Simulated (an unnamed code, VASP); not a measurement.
# Ru: VASP beside the unnamed code

INCAR

```
SYSTEM = Ru
PREC     = Accurate       ! precision mode
ENCUT    = 520            ! plane-wave cutoff, eV
EDIFF    = 1E-6           ! SCF threshold, eV
ISMEAR   = 0              ! smearing method
SIGMA    = 0.1            ! smearing width, eV
LREAL    = .FALSE.        ! projectors in reciprocal space
LASPH    = .TRUE.         ! aspherical terms in the spheres
NELM     = 60             ! most SCF steps
ALGO     = Normal         ! electronic algorithm
ISIF     = 2              ! what is computed and relaxed
LWAVE    = .FALSE.        ! write WAVECAR
LCHARG   = .FALSE.        ! write CHGCAR
LDIPOL   = .TRUE.       
IDIPOL   = 3            
DIPOL    = 0.5 0.5 0.500
NBANDS   = 58             ! bands
```

KPOINTS

```
regular mesh
0
G
  15 15 1
  0 0 0
```

File POSCAR:

```
Ru
1.0
    2.7023482493      0.0000000000      0.0000000000
   -1.3511741246      2.3403022337      0.0000000000
    0.0000000000      0.0000000000     27.7978965643
Ru
7
Direct
    0.6666666667      0.3333333333      0.2698045869
    0.3333333333      0.6666666667      0.3465363913
    0.6666666667      0.3333333333      0.4232681956
    0.3333333333      0.6666666667      0.5000000000
    0.6666666667      0.3333333333      0.5767318044
    0.3333333333      0.6666666667      0.6534636087
    0.6666666667      0.3333333333      0.7301954131
```

Input for the unnamed code:

```yaml
crystal:
  lattice:
    - [2.7023482493, 0.0, 0.0]
    - [-1.3511741246, 2.3403022337, 0.0]
    - [0.0, 0.0, 27.7978965643]
  atoms:
    - { symbol: Ru, position: [0.6666666667, 0.3333333333, 0.2698045869] }
    - { symbol: Ru, position: [0.3333333333, 0.6666666667, 0.3465363913] }
    - { symbol: Ru, position: [0.6666666667, 0.3333333333, 0.4232681956] }
    - { symbol: Ru, position: [0.3333333333, 0.6666666667, 0.5] }
    - { symbol: Ru, position: [0.6666666667, 0.3333333333, 0.5767318044] }
    - { symbol: Ru, position: [0.3333333333, 0.6666666667, 0.6534636087] }
    - { symbol: Ru, position: [0.6666666667, 0.3333333333, 0.7301954131] }
basis:
  ecutwfc: 420
kpoints:
  mp_grid: { grid: [15, 15, 1] }
hamiltonian:
  xc: lda
scf:
  occupations: { method: gaussian, width: 0.1 }
output:
  forces: true
  stress: true
  eigenvalues: true
  write_density: true
  write_potential: true
  elf: true
  volumetric_format: npy
efield:
  axis: 3
  dipole_correction: true
  ramp_width: 0.04
```

Alike in both runs: task single point; functional LDA; k mesh 15 × 15 × 1; occupations gaussian, width 0.1 eV; no spin polarisation.

|  | VASP | unnamed code |
| --- | --- | --- |
| version | VASP 6.6.1 | unnamed code |
| potentials or method | VASP PAW LDA potentials, release 64 (Ru_pv) | scalar-relativistic, plane waves, PAW |
| plane-wave cutoff (eV) | 520 | 420 |
| valence electrons in the cell | 98 | 112 |

VASP gave:

- gap on the k mesh at the Fermi level (eV): none
- rms of the force components (eV/Å): 0.430

What did the unnamed code give for the same quantities?

gap on the k mesh at the Fermi level (eV): none; rms of the force components (eV/Å): 0.441.

LDA's correlation is that of Perdew and Zunger in VASP and of Perdew and Wang (1992) in the unnamed code. Atom by atom the forces differ by 0.013 eV/Å (rms over components). A gap of «none» marks a metal or a gap that the smearing closes. VASP's potentials hold 98 valence electrons a cell and the unnamed code's 112, so a difference there can come from the potentials and not from the codes. The unnamed code's warnings: xc potential rough in thin density.

How long it took:

|  | VASP | unnamed code |
| --- | --- | --- |
| wall time | not given | 10 s |
| run on | 1 core | 2 threads |
| processor | Intel Xeon Platinum 8259CL (Skylake/Cascade Lake) | Intel Xeon 6975P-C (Granite Rapids) |
| launch command | `mpirun -np 1 vasp_std > vasp.out` | `dft run input.yaml --threads 2 --pin off --max-ram 5120MiB --backend cpu --events-out ev --progress --plain --runs-dir out` |

Each time is that of a single run on a host shared with other jobs, which can slow it. A run may also have computed things that aren't shown. The unnamed code was a development build.
